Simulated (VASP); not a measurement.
A run of VASP 6.6.1:

Contents of POSCAR:

```
MoSe2
1.0
    3.3061091499      0.0000000000      0.0000000000
   -1.6530545750      2.8631745115      0.0000000000
    0.0000000000      0.0000000000     44.2954452752
Mo Se
2 4
Direct
    0.3333333333      0.6666666667      0.2412422928
    0.3333333333      0.6666666667      0.3908768749
    0.6666666667      0.3333333333      0.2786308371
    0.6666666667      0.3333333333      0.2038477210
    0.0000000000      0.0000000000      0.4282714467
    0.0000000000      0.0000000000      0.3534883306
```

File INCAR.step1:

```
SYSTEM = MoSe2
PREC     = Accurate       ! precision mode
ENCUT    = 440            ! plane-wave cutoff, eV
ISMEAR   = -1             ! smearing method
SIGMA    = 0.02           ! smearing width, eV
LREAL    = .FALSE.        ! projectors in reciprocal space
LASPH    = .TRUE.         ! aspherical terms in the spheres
NELM     = 120            ! most SCF steps
LDIPOL   = .TRUE.       
IDIPOL   = 3            
DIPOL    = 0.5 0.5 0.316
NBANDS   = 35             ! bands
GGA      = PE             ! functional
ALGO     = Normal         ! electronic algorithm
EDIFF    = 1E-5           ! SCF threshold, eV
LWAVE    = .TRUE.         ! write WAVECAR
LCHARG   = .FALSE.        ! write CHGCAR
GGA_COMPAT= .FALSE.      
NELMDL   = -8
```

INCAR.step2

```
SYSTEM = MoSe2
PREC     = Accurate       ! precision mode
ENCUT    = 440            ! plane-wave cutoff, eV
EDIFF    = 1E-6           ! SCF threshold, eV
ISMEAR   = -1             ! smearing method
SIGMA    = 0.02           ! smearing width, eV
LREAL    = .FALSE.        ! projectors in reciprocal space
LASPH    = .TRUE.         ! aspherical terms in the spheres
NELM     = 120            ! most SCF steps
ALGO     = Normal         ! electronic algorithm
ISIF     = 2              ! what is computed and relaxed
LWAVE    = .FALSE.        ! write WAVECAR
LCHARG   = .TRUE.         ! write CHGCAR
LDIPOL   = .TRUE.       
IDIPOL   = 3            
DIPOL    = 0.5 0.5 0.316
METAGGA  = R2SCAN         ! meta-GGA
LMIXTAU  = .TRUE.       
LUSE_VDW = .TRUE.       
IVDW_NL  = 2            
BPARAM   = 11.95        
CPARAM   = 0.0093       
LELF     = .TRUE.         ! ELF
LVHAR    = .TRUE.       
LVACPOTAV= .TRUE.       
NBANDS   = 35             ! bands
ISTART   = 1            
GGA_COMPAT= .FALSE.
```

File KPOINTS:

```
Automatic mesh
0
G
  12 12 1
  0 0 0
```

Potentials or basis: VASP PAW PBE potentials, release 64 (Mo_sv, Se).

Launch:

```sh
$ cat potpaw_PBE.64/Mo_sv/POTCAR potpaw_PBE.64/Se/POTCAR > POTCAR
$ cp INCAR.step1 INCAR
$ mpirun -np 1 vasp_std > vasp.out
$ cp INCAR.step2 INCAR
$ mpirun -np 1 vasp_std > vasp.out
```

Hardware: 1 thread of Oxide Virtual Turin-like Processor, with other jobs on the host.

Q: Estimate the wall time of this run.

A: Run time: 50 min on 1 thread of Oxide Virtual Turin-like Processor, on a shared host, peak memory 1.2 GiB. Counts: k points 19.
